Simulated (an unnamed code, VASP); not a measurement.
One calculation of TiSn, two programs

The input INCAR:

```
PREC = Accurate ; ENCUT = 520
EDIFF = 1E-6 ; ISMEAR = -1
SIGMA = 0.05 ; LREAL = False
LASPH = True ; NELM = 100
ALGO = Fast ; ISIF = 2
LWAVE = False ; LCHARG = False
GGA = PE ; NBANDS = 20
```

KPOINTS

```
regular mesh
0
Gamma
  8 8 8
```

File POSCAR:

```
TiSn
1.0
    0.0000000000      2.8005500000      2.8005500000
    2.8005500000      0.0000000000      2.8005500000
    2.8005500000      2.8005500000      0.0000000000
Ti Sn
1 1
Direct
    0.0089160000     -0.0072300000     -0.0059980000
    0.5031900000      0.4973620000      0.5021440000
```

Contents of input.yaml:

```yaml
crystal:
  lattice:
    - [0.0, 2.80055, 2.80055]
    - [2.80055, 0.0, 2.80055]
    - [2.80055, 2.80055, 0.0]
  atoms:
    - { symbol: Ti, position: [0.008916, -0.00723, -0.005998] }
    - { symbol: Sn, position: [0.50319, 0.497362, 0.502144] }
hamiltonian:
  xc: pbe
  pseudopotentials: { kind: paw, paw: { folder: soft_1 } }
kpoints:
  mp_grid: { grid: [8, 8, 8] }
scf:
  occupations: { method: fermi_dirac, width: 0.05 }
output:
  forces: true
  stress: true
  eigenvalues: true
```

Change from the starting cell: atoms moved at random, drawn with an rms of 0.05 Å.

Alike in both runs: task single point; functional PBE; k mesh 8 × 8 × 8; occupations fermi-dirac, width 0.05 eV; no spin polarisation.

|  | VASP | unnamed code |
| --- | --- | --- |
| version | VASP 6.6.1 | unnamed code |
| potentials or method | VASP PAW PBE potentials, release 64 (Ti_sv, Sn_d) | unnamed-code PAW soft_1 |
| plane-wave cutoff (eV) | 520 | 420 |
| valence electrons in the cell | 26 | 26 |

|  | VASP | unnamed code | unnamed code less VASP |
| --- | --- | --- | --- |
| gap on the k mesh at the Fermi level (eV) | none | none | - |
| pressure (GPa) | 0.0 | 0.0 | +0.03 |
| traceless stress, the component that is largest in VASP (GPa) | 0.09 | 0.09 | -0.001 |
| rms of the force components (eV/Å) | 0.153 | 0.153 | -0.0006 |

Atom by atom the forces differ by 0.001 eV/Å (rms over components). A gap of «none» marks a metal or a gap that the smearing closes. The functional is the same, so the differences come from potentials, cutoffs and numerics.

Cost of the runs:

- unnamed code: 10 s of wall time on 2 threads of an Arm Neoverse V1, started by `dft run input.yaml --threads 2 --pin off --max-ram 5632MiB --backend cpu --events-out ev --progress --plain --runs-dir out`.

Each run was timed once on a host shared with other jobs, which can slow it. A time includes anything else that the run computed. The unnamed code was a development build. These times show the scale of the cost.
